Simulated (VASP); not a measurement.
A run of VASP 6.6.1 is set up as follows.

File INCAR:

```
SYSTEM = Br
PREC     = Accurate       ! precision mode
ENCUT    = 520            ! plane-wave cutoff, eV
EDIFF    = 1E-6           ! SCF threshold, eV
ISMEAR   = -1             ! smearing method
SIGMA    = 0.01           ! smearing width, eV
LREAL    = .False.        ! projectors in reciprocal space
LASPH    = .True.         ! aspherical terms in the spheres
NELM     = 60             ! most SCF steps
ALGO     = Normal         ! electronic algorithm
ISIF     = 2              ! what is computed and relaxed
LWAVE    = .False.        ! write WAVECAR
LCHARG   = .False.        ! write CHGCAR
GGA      = B5             ! functional
ALDAX    = 1.0          
AGGAX    = 1.0          
AGGAC    = 1.0          
ALDAC    = 0.0          
NBANDS   = 14             ! bands
```

The input KPOINTS:

```
regular mesh
0
Gamma
  1 1 1
  0 0 0
```

The input POSCAR:

```
Br
1.0
   12.0000000000      0.0000000000      0.0000000000
    0.0000000000     12.3000000000      0.0000000000
    0.0000000000      0.0000000000     12.6000000000
Br
2
Direct
    0.5000000000      0.5000000000      0.4069999171
    0.5000000000      0.5000000000      0.5930000829
```

Potentials or basis: VASP PAW PBE potentials, release 64 (Br).

The run is started by

```bash
$ cat potpaw_PBE.64/Br/POTCAR > POTCAR
$ mpirun -np 1 vasp_gam > vasp.out
```

What does it give for the largest force?

0.022 eV/Å.

Predict the gap between the frontier levels.

1.99 eV.

Forces on the atoms (eV/Å):
```
Br   0.000  0.000 -0.022
Br   0.000  0.000  0.022
```

Caveat: the PAW data sets were made with another functional, which shifts forces and pressure a little.

Cost: the BLYP single point behind this (2 atoms in its input) took 3.3 min (wall time) on one MPI rank of Intel Xeon 6975P-C (Granite Rapids). The host was shared with other jobs, which can slow a run.
